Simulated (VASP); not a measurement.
Na2S:

```xyz
3
Lattice="0.0000 3.2554 3.2554 3.2554 0.0000 3.2554 3.2554 3.2554 0.0000" Properties=species:S:1:pos:R:3 pbc="T T T"
Na    1.6277    1.6277    1.6277
Na    4.8832    4.8832    4.8832
S     0.0000    0.0000    0.0000
```

Base run:

```yaml
Program: VASP 6.6.1
Functional: HSE06
Potentials_or_basis: VASP PAW PBE potentials, release 64 (Na_pv, S)
Cutoff: 400 eV
k_mesh: 6 × 6 × 6
Occupations: gaussian, width 0.01 eV
Spin: no spin polarisation
```

Its results: band gap on the k mesh 3.52 eV; pressure 0.0 GPa.

Task: The run is repeated on the same cell with these changes: functional from HSE06 to r2SCAN0; cutoff from 400 eV to 440 eV. What comes out?

Result: Band gap on the k mesh 4.52 eV; pressure -0.4 GPa.

Caveats: the PAW data sets were made with another functional, which shifts forces and pressure a little.

Of two timed runs behind this (inputs of 3 atoms), the shorter took 34 min of wall time and the longer 79 min, on one MPI rank of Intel Xeon Platinum 8375C (Ice Lake) or virtual AMD Turin. The hosts were shared with other jobs.
